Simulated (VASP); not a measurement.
# Rh (Cmcm) in VASP: notebook

Runs on Rh. Level: PBEsol. Tasks: single point.

Everything below comes from runs of VASP 6.6.1. Logs are shortened: lines on timing, memory, paths and dates and some standing lists are left out, and cuts for length are marked.

**1. The cell of the first run**

Symmetry: Cmcm, No. 63, orthorhombic system. The conventional cell has a = 2.430 Å, b = 4.549 Å, c = 9.688 Å, α = 90.00°, β = 90.00°, γ = 90.00°. Rh (site symmetry 2/m) has 12 Rh at 2.43 to 2.86 Å within 3.2 Å. Within 3.2 Å of Rh (site symmetry m2m) lie 12 Rh at 2.43 to 2.86 Å.

**2. Single point, PBEsol**

Input file INCAR:

```
SYSTEM = Rh
PREC     = Accurate       ! precision mode
ENCUT    = 520            ! plane-wave cutoff, eV
EDIFF    = 1E-7           ! SCF threshold, eV
ISMEAR   = 0              ! smearing method
SIGMA    = 0.15           ! smearing width, eV
LREAL    = .FALSE.        ! projectors in reciprocal space
LASPH    = .TRUE.         ! aspherical terms in the spheres
NELM     = 100            ! most SCF steps
ALGO     = Fast           ! electronic algorithm
ISIF     = 2              ! what is computed and relaxed
LWAVE    = .FALSE.        ! write WAVECAR
LCHARG   = .TRUE.         ! write CHGCAR
GGA      = PS             ! functional
LELF     = .TRUE.         ! ELF
LVHAR    = .TRUE.       
NBANDS   = 38             ! bands
```

Input file KPOINTS:

```
Automatic mesh
0
G
  18 18 6
  0 0 0
```

Input file POSCAR:

```
Rh
1.0
    2.4302155903      0.0000000000      0.0000000000
   -1.2151077952      2.2747041038      0.0000000000
    0.0000000000      0.0000000000      9.6875371721
Rh
4
Direct
    0.0000000000      0.0000000000      0.0000000000
    0.3333333333      0.6666666667      0.2500000000
    0.0000000000      0.0000000000      0.5000000000
    0.6666666667      0.3333333333      0.7500000000
```

Potentials or basis: VASP PAW PBE potentials, release 64 (Rh_pv).

Run with:

```sh
$ cat potpaw_PBE.64/Rh_pv/POTCAR > POTCAR
$ mpirun -np 1 vasp_std > vasp.out
```

OUTCAR:

```text
SYSTEM = Rh
   PREC = Accurate
   ENCUT = 520
   EDIFF = 1E-7
   ISMEAR = 0
   LREAL = .FALSE.
   LASPH = .TRUE.
   NELM = 100
   ISIF = 2
   GGA = PS

 ion  position               nearest neighbor table
   1  0.000  0.000  0.000-   2 2.81   4 2.81   4 2.81   2 2.81   4 2.86   2 2.86
   2  0.333  0.667  0.250-   1 2.81   3 2.81   1 2.81   3 2.81   1 2.86   3 2.86
   3  0.000  0.000  0.500-   2 2.81   4 2.81   4 2.81   2 2.81   4 2.86   2 2.86
   4  0.667  0.333  0.750-   1 2.81   3 2.81   1 2.81   3 2.81   1 2.86   3 2.86

  LATTYP: Found a base centered orthorhombic cell.
 ALAT       =     2.4302155903
 B/A-ratio  =     1.8720183616
 C/A-ratio  =     3.9862871470

  Lattice vectors:

 A1 = (   1.2151077952,  -2.2747041038,   0.0000000000)
 A2 = (   1.2151077951,   2.2747041038,   0.0000000000)
 A3 = (   0.0000000000,   0.0000000000,   9.6875371721)

Analysis of symmetry for initial positions (statically):
=====================================================================
 Subroutine PRICEL returns:
 Original cell was already a primitive cell.

 Routine SETGRP: Setting up the symmetry group for a
 base centered orthorhombic supercell.

 Subroutine GETGRP returns: Found  8 space group operations
 (whereof  4 operations were pure point group operations)
 out of a pool of  8 trial point group operations.

The static configuration has the point symmetry C_2h.
 The point group associated with its full space group is D_2h.

Analysis of symmetry for dynamics (positions and initial velocities):
=====================================================================
 Subroutine PRICEL returns:
 Original cell was already a primitive cell.

 Routine SETGRP: Setting up the symmetry group for a
 base centered orthorhombic supercell.

 Subroutine GETGRP returns: Found  8 space group operations
 (whereof  4 operations were pure point group operations)
 out of a pool of  8 trial point group operations.

The dynamic configuration has the point symmetry C_2h.
 The point group associated with its full space group is D_2h.

 Subroutine INISYM returns: Found  8 space group operations
 (whereof  4 operations are pure point group operations),
 and found     1 'primitive' translations

----------------------------------------------------------------------------------------

                                     Primitive cell

  volume of cell :      53.5529

  direct lattice vectors                    reciprocal lattice vectors
     2.430215590  0.000000000  0.000000000     0.411486127  0.219808809  0.000000000
    -1.215107795  2.274704104  0.000000000     0.000000000  0.439617618  0.000000000
     0.000000000  0.000000000  9.687537172     0.000000000  0.000000000  0.103225410

  length of vectors
     2.430215590  2.578907853  9.687537172     0.466515536  0.439617618  0.103225410

  position of ions in fractional coordinates (direct lattice)
     0.000000000  0.000000000  0.000000000
     0.333333333  0.666666667  0.250000000
     0.000000000  0.000000000  0.500000000
     0.666666667  0.333333333  0.750000000

  ion indices of the primitive-cell ions
   primitive index   ion index
                 1           1
                 2           2
                 3           3
                 4           4

----------------------------------------------------------------------------------------

 KPOINTS: Automatic mesh

Automatic generation of k-mesh.
 Grid dimensions read from file:
 generate k-points for:   18   18    6

 Generating k-lattice:

  Cartesian coordinates                     Fractional coordinates (reciprocal lattice)
     0.022860340  0.012211601  0.000000000     0.055555556  0.000000000  0.000000000
     0.000000000  0.024423201  0.000000000     0.000000000  0.055555556  0.000000000
     0.000000000  0.000000000  0.017204235     0.000000000  0.000000000  0.166666667

  Length of vectors
     0.025917530  0.024423201  0.017204235

  Shift w.r.t. Gamma in fractional coordinates (k-lattice)
     0.000000000  0.000000000  0.000000000

 Subroutine IBZKPT returns following result:
 ===========================================

 Found    364 irreducible k-points:

 Following reciprocal coordinates:
            Coordinates               Weight
  0.000000  0.000000  0.000000      1.000000
  0.055556  0.000000  0.000000      4.000000
  0.111111  0.000000  0.000000      4.000000
  0.166667  0.000000  0.000000      4.000000
  0.222222  0.000000  0.000000      4.000000
  0.277778  0.000000  0.000000      4.000000
[... 16 lines left out ...]
 -0.333333  0.055556  0.000000      4.000000
 -0.277778  0.055556  0.000000      4.000000
 [... further k-points ...]
   k-points           NKPTS =    364   k-points in BZ     NKDIM =    364   number of bands    NBANDS=     38
   number of dos      NEDOS =    301   number of ions     NIONS =      4
   total plane-waves  NPLWV =  25920
   dimension x,y,z NGX =    18 NGY =   20 NGZ =   72
   dimension x,y,z NGXF=    36 NGYF=   40 NGZF=  144
   ions per type =               4
   NGX,Y,Z   is equivalent  to a cutoff of  12.31, 12.89, 12.36 a.u.
   NGXF,Y,Z  is equivalent  to a cutoff of  24.63, 25.79, 24.71 a.u.
 SYSTEM =  Rh
   PREC   = accura    normal or accurate (medium, high low for compatibility)
   ISTART =      0    job   : 0-new  1-cont  2-samecut
   ICHARG =      2    charge: 1-file 2-atom 10-const
   ISPIN  =      1    spin polarized calculation?
   LNONCOLLINEAR =      F non collinear calculations
   LSORBIT =      F    spin-orbit coupling
   LASPH  =      T    aspherical Exc in radial PAW
   ENCUT  =  520.0 eV  38.22 Ry    6.18 a.u.   4.52  4.80 18.01*2*pi/ulx,y,z
   NELM   =    100;   NELMIN=  2; NELMDL= -5     # of ELM steps
   EDIFF  = 0.1E-06   stopping-criterion for ELM
   LREAL  =      F    real-space projection
   EDIFFG = 0.1E-05   stopping-criterion for IOM
   NSW    =      0    number of steps for IOM
   IBRION =     -1    ionic relax: 0-MD 1-quasi-New 2-CG
   NFREE  =      0    steps in history (QN), initial steepest desc. (CG)
   ISIF   =      2    stress and relaxation
   ISYM   =      2    0-nonsym 1-usesym 2-fastsym
   POTIM  = 0.5000    time-step for ionic-motion
   TEBEG  =    0.0;   TEEND  =   0.0 temperature during run
   PSTRESS=    0.0 pullay stress
   NELECT =      60.0000    total number of electrons
   NUPDOWN=      -1.0000    fix difference up-down
   EMIN   =  10.00;   EMAX   =-10.00  energy-range for DOS
   EFERMI =   0.00;   METHOD = LEGACY
   ISMEAR =     0;   SIGMA  =   0.15  broadening in eV -4-tet -1-fermi 0-gaus
   EFERMI_NEDOS =   21; number of points for ismear=-14 and -15
   IALGO  =     68    algorithm
   IMIX   =      4    mixing-type and parameters
     AMIX     =   0.40;   BMIX     =  1.00
     AMIX_MAG =   1.60;   BMIX_MAG =  1.00
  volume/ion in A,a.u.               =      13.39        90.35
  Fermi-wavevector in a.u.,A,eV,Ry     =   1.700321  3.213141 39.335681  2.891091
  Thomas-Fermi vector in A             =   2.780477
   LORBIT       =      0    0 simple, 1 ext, 2 COOP (PROOUT), +10 PAW based schemes
   GGA     = PS    functional components
   LHFCALC =     F    Hartree Fock is set to
   AEXX    =    0.0000 exact exchange contribution
   IVDW    =     0    specifies the selected vdW correction
   LEPSILON=     F    determine dielectric tensor
   LRPA    =     F    only Hartree local field effects (RPA)
 non-spin polarized calculation
 RMM-DIIS sequential band-by-band and
 Gauss-broadening in eV      SIGMA  =   0.15
  energy-cutoff  :      520.00
  volume of cell :       53.55
 maximum number of plane-waves:      1492
   NGX =  9   NGY =  9   NGZ = 37

 number of electron      59.9999995 magnetization

 Free energy of the ion-electron system (eV)
  ---------------------------------------------------
  ext. energy  EPLUGINS =         0.00000000
  ---------------------------------------------------
  free energy    TOTEN  =       -31.10235765 eV

  energy without entropy =      -31.03504156  energy(sigma->0) =      -31.06869960

 E-fermi :  12.2134     XC(G=0): -14.3524

 val. band max:       12.2130162930   @ k =   0.3889   0.2222   0.3333
 cond. band min:      12.2135748723   @ k =   0.0556   0.2222   0.0000
 fundamental gap:      0.0005585793
 Fermi energy:        12.2134430350

 k-point     1 :       0.0000    0.0000    0.0000
  band No.  band energies     occupation
      1     -34.6324      2.00000
      2     -34.3882      2.00000
      3     -34.3819      2.00000
      4     -34.1305      2.00000
      5     -34.1016      2.00000
      6     -34.0869      2.00000
[... 30 lines left out ...]
     37      18.6859      0.00000
     38      24.3675      0.00000

 k-point     2 :       0.0556    0.0000    0.0000
  band No.  band energies     occupation
      1     -34.6236      2.00000
      2     -34.3843      2.00000
      3     -34.3780      2.00000
      4     -34.1289      2.00000
      5     -34.1134      2.00000
      6     -34.0987      2.00000
[... 30 lines left out ...]
     37      18.6856      0.00000
     38      24.4760      0.00000

 k-point     3 :       0.1111    0.0000    0.0000
  band No.  band energies     occupation
      1     -34.5981      2.00000
      2     -34.3760      2.00000
      3     -34.3701      2.00000
      4     -34.1884      2.00000
      5     -34.1661      2.00000
      6     -34.1606      2.00000
[... 30 lines left out ...]
     37      18.6894      0.00000
     38      24.8853      0.00000

 k-point     4 :       0.1667    0.0000    0.0000
  band No.  band energies     occupation
      1     -34.5580      2.00000
      2     -34.3966      2.00000
      3     -34.3961      2.00000
      4     -34.3424      2.00000
      5     -34.3154      2.00000
      6     -34.2764      2.00000
[... 30 lines left out ...]
     37      18.7120      0.00000
     38      25.3997      0.00000
[... 703 lines left out ...]
      4     -35.0208      2.00000
      5     -34.3514      2.00000
      6     -34.3078      2.00000
[... 30 lines left out ...]
     37      20.3813      0.00000
     38      24.2940      0.00000

 k-point    23 :      -0.3333    0.0556    0.0000
  band No.  band energies     occupation
      1     -34.9038      2.00000
      2     -34.8908      2.00000
      3     -34.8779      2.00000
      4     -34.8643      2.00000
      5     -34.4087      2.00000
      6     -34.2644      2.00000
[... 30 lines left out ...]
     37      19.2012      0.00000
     38      26.1427      0.00000

 k-point    24 :      -0.2778    0.0556    0.0000
  band No.  band energies     occupation
      1     -34.7108      2.00000
      2     -34.7020      2.00000
      3     -34.6884      2.00000
      4     -34.6741      2.00000
      5     -34.4677      2.00000
      6     -34.2772      2.00000
[... 30 lines left out ...]
     37      18.9119      0.00000
     38      26.1976      0.00000

 [... further k-points ...]

------------------------ aborting loop because EDIFF is reached ----------------------------------------

  FORCE on cell =-STRESS in cart. coord.  units (eV):
  Direction    XX          YY          ZZ          XY          YZ          ZX
  --------------------------------------------------------------------------------------
  -------------------------------------------------------------------------------------
  Total       19.0553719      5.5521307     -8.9479221     -0.0000000      0.0000000      0.0000000
  in kB      570.0919585    166.1067067   -267.7008084     -0.0000000      0.0000000      0.0000000
  external PRESSURE =     156.1659523 kB  Pullay stress =       0.0000000 kB

 VOLUME and BASIS-vectors are now :
 -----------------------------------------------------------------------------
  energy-cutoff  :      520.00
  volume of cell :       53.55
      direct lattice vectors                 reciprocal lattice vectors
     2.430215590  0.000000000  0.000000000     0.411486127  0.219808809  0.000000000
    -1.215107795  2.274704104  0.000000000     0.000000000  0.439617618  0.000000000
     0.000000000  0.000000000  9.687537172     0.000000000  0.000000000  0.103225410

 POSITION                                       TOTAL-FORCE (eV/Angst)
 -----------------------------------------------------------------------------------
      0.00000      0.00000      0.00000         0.000000      0.000000      0.000000
     -0.00000      1.51647      2.42188         0.000000     -0.090133      0.000000
      0.00000      0.00000      4.84377         0.000000      0.000000      0.000000
      1.21511      0.75823      7.26565        -0.000000      0.090133      0.000000
 -----------------------------------------------------------------------------------
    total drift:                                0.000000     -0.000000      0.000000

  FREE ENERGIE OF THE ION-ELECTRON SYSTEM (eV)
  ---------------------------------------------------
  free  energy   TOTEN  =       -31.1023576453 eV

  energy  without entropy=      -31.0350415573  energy(sigma->0) =      -31.06869960
```

It took 6.7 min on 1 thread of AMD EPYC 9R45 (Zen 5), shared host; peak memory 0.54 GiB.

What came out:

| Quantity | Value |
| --- | --- |
| Free energy | -31.1024 eV |
| Pressure | 15.6 GPa |
| Largest force | 0.090 eV/Å |
| Band gap on the k mesh | zero (bands 30 and 31 overlap by 2.61 eV) |

Forces in eV/Å, atoms in the order of the input:
```
Rh   0.000  0.000  0.000
Rh   0.000 -0.090  0.000
Rh   0.000  0.000  0.000
Rh   0.000  0.090  0.000
```

Levels at points of the mesh, in eV from the Fermi level:
```
           k point  band 28  band 29  band 30  band 31  band 32  band 33
(0.00, 0.00, 0.00)    -0.81    -0.75    -0.39    -0.33    -0.20     0.06
(0.50, 0.00, 0.00)     0.63     1.48     1.51     1.60     1.68     2.09
(0.00, 0.50, 0.00)     0.73     1.18     1.32     1.37     1.38     1.43
(0.00, 0.00, 0.50)    -2.15    -0.65    -0.65    -0.24    -0.24     0.15
(0.50, 0.00, 0.50)    -0.27     1.50     1.50     1.57     1.57     3.46
(0.00, 0.50, 0.50)     0.22     1.34     1.34     1.42     1.42     2.77
```

Caveat: the cell differs from its parent crystal (strain +e along x and -e along y -0.0367, strain +e along z and -e/2 along x and y +0.1100); the stress differs along the axes, from -27 to 57 GPa; the PAW data sets were made with another functional, which shifts forces and pressure a little.

(Part 1 of 2 ends here.)
